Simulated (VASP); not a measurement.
# MoS2 in VASP: notebook, part 2 of 2

VASP 6.6.1. Earlier steps stand in the parts before.

### 3 Single point, PBE+D3(BJ)

Input file INCAR:

```
PREC     = Accurate       # precision mode
ENCUT    = 400            # plane-wave cutoff, eV
EDIFF    = 1E-6           # SCF threshold, eV
ISMEAR   = 0              # smearing method
SIGMA    = 0.02           # smearing width, eV
LREAL    = F              # projectors in reciprocal space
LASPH    = T              # aspherical terms in the spheres
NELM     = 120            # most SCF steps
ALGO     = Normal         # electronic algorithm
ISIF     = 2              # what is computed and relaxed
LWAVE    = F              # write WAVECAR
LCHARG   = F              # write CHGCAR
LDIPOL   = T            
IDIPOL   = 3            
DIPOL    = 0.5 0.5 0.465
GGA      = PE             # functional
IVDW     = 12             # dispersion correction
NBANDS   = 49             # bands
GGA_COMPAT= F            
NELMDL   = -8
```

Input file KPOINTS:

```
regular mesh
0
Gamma
  12 12 1
```

Input file POSCAR:

```
MoS2
1.0
    3.1824236224      0.0000000000      0.0000000000
   -1.5912118112      2.7560597026      0.0000000000
    0.0000000000      0.0000000000     54.2851747312
S Mo
6 3
Direct
    0.3333333333      0.6666666667      0.3251661476
    0.3333333333      0.6666666667      0.3825129173
    0.6666666667      0.3333333333      0.4363556872
    0.6666666667      0.3333333333      0.4936436168
    0.3333333333      0.6666666667      0.5474863868
    0.3333333333      0.6666666667      0.6048331565
    0.6666666667      0.3333333333      0.3538556980
    0.3333333333      0.6666666667      0.4649996520
    0.6666666667      0.3333333333      0.5761436061
```

Potentials or basis: VASP PAW PBE potentials, release 64 (S, Mo_sv).

Run with:

```sh
> cat potpaw_PBE.64/S/POTCAR potpaw_PBE.64/Mo_sv/POTCAR > POTCAR
> mpirun -np 1 vasp_std > vasp.out
```

OUTCAR:

```text
PREC = Accurate
   ENCUT = 400
   EDIFF = 1E-6
   ISMEAR = 0
   LREAL = F
   LASPH = T
   NELM = 120
   ISIF = 2
   GGA = PE
   IVDW = 12
   NELMDL = -8
 IVDW          = 12

 ion  position               nearest neighbor table
   1  0.333  0.667  0.325-   7 2.41   7 2.41   7 2.41
   2  0.333  0.667  0.383-   7 2.41   7 2.41   7 2.41
   3  0.667  0.333  0.436-   8 2.41   8 2.41   8 2.41
   4  0.667  0.333  0.494-   8 2.41   8 2.41   8 2.41
   5  0.333  0.667  0.547-   9 2.41   9 2.41   9 2.41
   6  0.333  0.667  0.605-   9 2.41   9 2.41   9 2.41
   7  0.667  0.333  0.354-   2 2.41   2 2.41   2 2.41   1 2.41   1 2.41   1 2.41
   8  0.333  0.667  0.465-   4 2.41   3 2.41   4 2.41   3 2.41   4 2.41   3 2.41
   9  0.667  0.333  0.576-   5 2.41   5 2.41   5 2.41   6 2.41   6 2.41   6 2.41

  LATTYP: Found a hexagonal cell.
 ALAT       =     3.1824236224
 C/A-ratio  =    17.0578091330

  Lattice vectors:

 A1 = (   3.1824236224,   0.0000000000,   0.0000000000)
 A2 = (  -1.5912118112,   2.7560597026,   0.0000000000)
 A3 = (   0.0000000000,   0.0000000000,  54.2851747312)

[... 202 lines left out ...]
      5     -36.6161      2.00000
      6     -36.6160      2.00000
[... 977 lines left out ...]
     48       1.9336      0.00000
     49       3.2199      0.00000

------------------------ aborting loop because EDIFF is reached ----------------------------------------

 vacuum level on the upper side and lower side of the slab       (xc-potential included)        -0.094        -0.094

 Edisp (eV)   -3.49935

 E8    (eV) :    -1.4447

  FORCE on cell =-STRESS in cart. coord.  units (eV):
  Direction    XX          YY          ZZ          XY          YZ          ZX
  --------------------------------------------------------------------------------------
  -------------------------------------------------------------------------------------
  Total      -3.07860    -3.07860    -0.43610    -0.00000     0.00000     0.00000
  in kB     -10.35942   -10.35942    -1.46748    -0.00000     0.00000     0.00000
  external pressure =       -7.40 kB  Pullay stress =        0.00 kB

 VOLUME and BASIS-vectors are now :
 -----------------------------------------------------------------------------
  energy-cutoff  :      400.00
  volume of cell :      476.13
      direct lattice vectors                 reciprocal lattice vectors
     3.182423622  0.000000000  0.000000000     0.314225923  0.181418421  0.000000000
    -1.591211811  2.756059703  0.000000000     0.000000000  0.362836842  0.000000000
     0.000000000  0.000000000 54.285174731     0.000000000  0.000000000  0.018421236

 POSITION                                       TOTAL-FORCE (eV/Angst)
 -----------------------------------------------------------------------------------
     -0.00000      1.83737     17.65170        -0.000000      0.000000      0.009893
     -0.00000      1.83737     20.76478         0.000000     -0.000000     -0.009664
      1.59121      0.91869     23.68764        -0.000000      0.000000      0.010143
      1.59121      0.91869     26.79753        -0.000000     -0.000000     -0.010143
     -0.00000      1.83737     29.72039         0.000000     -0.000000      0.009664
     -0.00000      1.83737     32.83347        -0.000000      0.000000     -0.009893
      1.59121      0.91869     19.20912         0.000000      0.000000     -0.002267
     -0.00000      1.83737     25.24259         0.000000      0.000000     -0.000000
      1.59121      0.91869     31.27606         0.000000      0.000000      0.002267
 -----------------------------------------------------------------------------------
    total drift:                               -0.000000     -0.000000      0.000128

  FREE ENERGIE OF THE ION-ELECTRON SYSTEM (eV)
  ---------------------------------------------------
  free  energy   TOTEN  =       -68.9175044864 eV

  energy  without entropy=      -68.9175044864  energy(sigma->0) =      -68.91750449

 vacuum level on the upper side and lower side of the slab         4.207         4.206
```

OSZICAR:

```text
N       E                     dE             d eps       ncg     rms          rms(c)
DAV:   1     0.560188772411E+03    0.56019E+03   -0.36278E+04  2470   0.106E+03
DAV:   2    -0.204992701359E+02   -0.58069E+03   -0.56704E+03  2484   0.278E+02
DAV:   3    -0.682343181946E+02   -0.47735E+02   -0.46941E+02  2210   0.732E+01
[... 20 lines left out ...]
DAV:  24    -0.654181177585E+02   -0.73806E-05   -0.13758E-07  1396   0.131E-03    0.142E-03
DAV:  25    -0.654181415286E+02   -0.23770E-04   -0.41281E-07  1404   0.144E-03    0.823E-04
DAV:  26    -0.654181432998E+02   -0.17712E-05   -0.28850E-08  1236   0.653E-04    0.617E-04
DAV:  27    -0.654181477538E+02   -0.44540E-05   -0.52221E-08  1212   0.747E-04    0.389E-04
DAV:  28    -0.654181491217E+02   -0.13679E-05   -0.35551E-08  1276   0.467E-04    0.427E-04
DAV:  29    -0.654181495816E+02   -0.45987E-06    0.63634E-10  1100   0.231E-04
   1 F= -.68917504E+02 E0= -.68917504E+02  d E =-.189367E-13
```

Wall time 18 min (1 thread of Oxide Virtual Turin-like, shared host); peak memory 0.53 GiB.

Results:

* Free energy: -68.9175 eV
* Largest force: 0.010 eV/Å
* Band gap on the k mesh: 0.96 eV (least direct gap 1.61 eV)
* Dispersion energy per atom: -0.389 eV

Forces on the atoms (eV/Å):
```
S    0.000  0.000  0.010
S    0.000  0.000 -0.010
S    0.000  0.000  0.010
S    0.000  0.000 -0.010
S    0.000  0.000  0.010
S    0.000  0.000 -0.010
Mo   0.000  0.000 -0.002
Mo   0.000  0.000  0.000
Mo   0.000  0.000  0.002
```

### 4 Single point, LDA

This run uses another cell than the first one.

Input file INCAR:

```
SYSTEM = MoS2
  PREC = Accurate
  ENCUT = 400
  EDIFF = 1E-6
  ISMEAR = 0
  SIGMA = 0.02
  LREAL = .FALSE.
  LASPH = .TRUE.
  NELM = 120
  ALGO = Normal
  ISIF = 2
  LWAVE = .FALSE.
  LCHARG = .FALSE.
  LDIPOL = .TRUE.
  IDIPOL = 3
  DIPOL = 0.5 0.5 0.500
  GGA = CA
  NBANDS = 49
  GGA_COMPAT = .FALSE.
  NELMDL = -8
```

Input file KPOINTS:

```
regular mesh
0
G
  12 12 1
  0 0 0
```

Input file POSCAR:

```
MoS2
1.0
    3.1215072980      0.0000000000      0.0000000000
   -1.5607536490      2.7033046180      0.0000000000
    0.0000000000      0.0000000000     50.3690157240
S Mo
6 3
Direct
    0.3333333333      0.6666666667      0.3492673756
    0.3333333333      0.6666666667      0.4109506850
    0.6666666667      0.3333333333      0.4691368293
    0.6666666667      0.3333333333      0.5308631707
    0.3333333333      0.6666666667      0.5890493150
    0.3333333333      0.6666666667      0.6507326244
    0.6666666667      0.3333333333      0.3800794239
    0.3333333333      0.6666666667      0.5000000000
    0.6666666667      0.3333333333      0.6199205761
```

Potentials or basis: VASP PAW LDA potentials, release 64 (S, Mo_sv).

Run with:

```sh
> cat potpaw_LDA.64/S/POTCAR potpaw_LDA.64/Mo_sv/POTCAR > POTCAR
> mpirun -np 1 vasp_std > vasp.out
```

It took 7.8 min on 1 thread of Oxide Virtual Turin-like, shared host; peak memory 0.36 GiB.

The run converged. Its results:

* Free energy: -73.3202 eV
* Largest force: 0.015 eV/Å
* Band gap on the k mesh: 0.98 eV (least direct gap 1.80 eV)

Forces in eV/Å, atoms in the order of the input:
```
S    0.000  0.000 -0.014
S    0.000  0.000  0.015
S    0.000  0.000 -0.015
S    0.000  0.000  0.015
S    0.000  0.000 -0.015
S    0.000  0.000  0.014
Mo   0.000  0.000 -0.001
Mo   0.000  0.000  0.000
Mo   0.000  0.000  0.001
```

Levels at points of the mesh, in eV from the valence-band top:
```tsv
k point	band 37	band 38	band 39	band 40	band 41	band 42
(0.00, 0.00, 0.00)	-1.05	-0.35	0.00	2.26	2.26	2.28
(0.50, 0.00, 0.00)	-1.37	-1.31	-1.28	1.79	1.81	1.83
```

### 5 Single point, PBE

This run uses another cell than the first one.

Input file INCAR:

```
SYSTEM = MoS2
PREC = Accurate ; ENCUT = 400
EDIFF = 1E-6 ; ISMEAR = 0
SIGMA = 0.02 ; LREAL = .FALSE.
LASPH = .TRUE. ; NELM = 120
ALGO = Normal ; ISIF = 2
LWAVE = .FALSE. ; LCHARG = .FALSE.
LDIPOL = .TRUE. ; IDIPOL = 3
DIPOL = 0.5 0.5 0.500 ; GGA = PE
NBANDS = 49 ; GGA_COMPAT = .FALSE.
NELMDL = -8
```

Input file KPOINTS:

```
Automatic mesh
0
G
  12 12 1
  0 0 0
```

Input file POSCAR:

```
MoS2
1.0
    3.1509144780      0.0000000000      0.0000000000
   -1.5754572390      2.7287719830      0.0000000000
    0.0000000000      0.0000000000     50.4851747210
S Mo
6 3
Direct
    0.3333333333      0.6666666667      0.3490389758
    0.3333333333      0.6666666667      0.4111202879
    0.6666666667      0.3333333333      0.4689898360
    0.6666666667      0.3333333333      0.5310101640
    0.3333333333      0.6666666667      0.5888797121
    0.3333333333      0.6666666667      0.6509610242
    0.6666666667      0.3333333333      0.3800949987
    0.3333333333      0.6666666667      0.5000000000
    0.6666666667      0.3333333333      0.6199050013
```

Potentials or basis: VASP PAW PBE potentials, release 64 (S, Mo_sv).

Run with:

```sh
> cat potpaw_PBE.64/S/POTCAR potpaw_PBE.64/Mo_sv/POTCAR > POTCAR
> mpirun -np 1 vasp_std > vasp.out
```

OUTCAR:

```text
SYSTEM = MoS2
   PREC = Accurate
   ENCUT = 400
   EDIFF = 1E-6
   ISMEAR = 0
   LREAL = .FALSE.
   LASPH = .TRUE.
   NELM = 120
   ISIF = 2
   GGA = PE
   NELMDL = -8

 ion  position               nearest neighbor table
   1  0.333  0.667  0.349-   7 2.40   7 2.40   7 2.40
   2  0.333  0.667  0.411-   7 2.40   7 2.40   7 2.40
   3  0.667  0.333  0.469-   8 2.40   8 2.40   8 2.40
   4  0.667  0.333  0.531-   8 2.40   8 2.40   8 2.40
   5  0.333  0.667  0.589-   9 2.40   9 2.40   9 2.40
[... 1206 lines left out ...]
  in kB       12.0986314     12.0986314      9.2594427      0.0000000     -0.0000000      0.0000000
  external PRESSURE =      11.1522352 kB  Pullay stress =       0.0000000 kB

 VOLUME and BASIS-vectors are now :
 -----------------------------------------------------------------------------
  energy-cutoff  :      400.00
  volume of cell :      434.08
      direct lattice vectors                 reciprocal lattice vectors
     3.150914478  0.000000000  0.000000000     0.317368182  0.183232605  0.000000000
    -1.575457239  2.728771983  0.000000000     0.000000000  0.366465211  0.000000000
     0.000000000  0.000000000 50.485174721     0.000000000  0.000000000  0.019807795

 POSITION                                       TOTAL-FORCE (eV/Angst)
 -----------------------------------------------------------------------------------
     -0.00000      1.81918     17.62129        -0.000000     -0.000000     -0.108774
     -0.00000      1.81918     20.75548        -0.000000     -0.000000     -0.031607
      1.57546      0.90959     23.67703         0.000000      0.000000      0.016260
      1.57546      0.90959     26.80814        -0.000000      0.000000     -0.016260
     -0.00000      1.81918     29.72970        -0.000000     -0.000000      0.031607
     -0.00000      1.81918     32.86388        -0.000000      0.000000      0.108774
      1.57546      0.90959     19.18916        -0.000000      0.000000     -0.081992
     -0.00000      1.81918     25.24259         0.000000      0.000000     -0.000000
      1.57546      0.90959     31.29601         0.000000      0.000000      0.081992
 -----------------------------------------------------------------------------------
    total drift:                               -0.000000      0.000000      0.000000

  FREE ENERGIE OF THE ION-ELECTRON SYSTEM (eV)
  ---------------------------------------------------
  free  energy   TOTEN  =       -65.3830263377 eV

  energy  without entropy=      -65.3830263377  energy(sigma->0) =      -65.38302634

 vacuum level on the upper side and lower side of the slab         4.579         4.579
```

stdout:

```text
POSCAR found type information on POSCAR S Mo
 POSCAR found :  2 types and       9 ions
 scaLAPACK will be used
 LDA part: xc-table for (Slater+PW92), standard interpolation
 -----------------------------------------------------------------------------
|                                                                             |
|           W    W    AA    RRRRR   N    N  II  N    N   GGGG   !!!           |
|           W    W   A  A   R    R  NN   N  II  NN   N  G    G  !!!           |
|           W    W  A    A  R    R  N N  N  II  N N  N  G       !!!           |
|           W WW W  AAAAAA  RRRRR   N  N N  II  N  N N  G  GGG   !            |
|           WW  WW  A    A  R   R   N   NN  II  N   NN  G    G                |
|           W    W  A    A  R    R  N    N  II  N    N   GGGG   !!!           |
|                                                                             |
|     One of the lattice vectors is very long (>50 A), but AMIN is rather     |
|     large. This can spoil convergence since charge sloshing might occur     |
|     along the long lattice vector. If problems with convergence are         |
|     observed, try to decrease AMIN to a smaller value (e.g. 0.01).          |
|     Note: This warning only applies if the self-consistency cycle is        |
|     used.                                                                   |
|                                                                             |
 -----------------------------------------------------------------------------

 POSCAR, INCAR and KPOINTS ok, starting setup
 FFT: planning ... GRIDC
 FFT: planning ... GRID_SOFT
 FFT: planning ... GRID
 WAVECAR not read
 entering main loop
```

It took 11 min on 1 thread of Oxide Virtual Turin-like, shared host; peak memory 0.5 GiB.

What came out:

```yaml
Free_energy: -65.3830 eV
Largest_force: 0.109 eV/Å
Band_gap_on_the_k_mesh: 1.02 eV (least direct gap 1.73 eV)
```

Forces on the atoms (eV/Å):
```
S    0.000  0.000 -0.109
S    0.000  0.000 -0.032
S    0.000  0.000  0.016
S    0.000  0.000 -0.016
S    0.000  0.000  0.032
S    0.000  0.000  0.109
Mo   0.000  0.000 -0.082
Mo   0.000  0.000  0.000
Mo   0.000  0.000  0.082
```

Levels at points of the mesh, in eV from the valence-band top:
```
           k point  band 35  band 36  band 37  band 38  band 39  band 40  band 41  band 42  band 43  band 44
(0.00, 0.00, 0.00)    -2.04    -1.65    -0.96    -0.33     0.00     2.20     2.20     2.22     2.22     2.24
(0.50, 0.00, 0.00)    -1.52    -1.45    -1.34    -1.27    -1.23     1.73     1.75     1.77     2.15     2.26
```

### 6 The runs side by side

```tsv
level	potentials or basis	cell	gap on the mesh (eV)	largest force (eV/Å)
PBE+D3(BJ)	VASP PAW PBE potentials, release 64 (S, Mo_sv)	a = 3.169, b = 3.169, c = 54.709 Å, angles 90.0, 90.0, 120.0°, 9 atoms, atomic positions A	1.00	0.01
PBE+D3(BJ)	VASP PAW PBE potentials, release 64 (S, Mo_sv)	a = 3.182, b = 3.182, c = 54.285 Å, angles 90.0, 90.0, 120.0°, 9 atoms, atomic positions B	0.96	0.01
LDA	VASP PAW LDA potentials, release 64 (S, Mo_sv)	a = 3.122, b = 3.122, c = 50.369 Å, angles 90.0, 90.0, 120.0°, 9 atoms, atomic positions C	0.98	0.02
PBE	VASP PAW PBE potentials, release 64 (S, Mo_sv)	a = 3.151, b = 3.151, c = 50.485 Å, angles 90.0, 90.0, 120.0°, 9 atoms, atomic positions D	1.02	0.11
```

Alike in all rows: task single point; no spin polarisation; k mesh 12 × 12 × 1; cutoff (eV) 400; smearing gaussian 0.02 eV.

Total energies depend on the potentials used, so only differences within one code and one set of settings carry meaning.
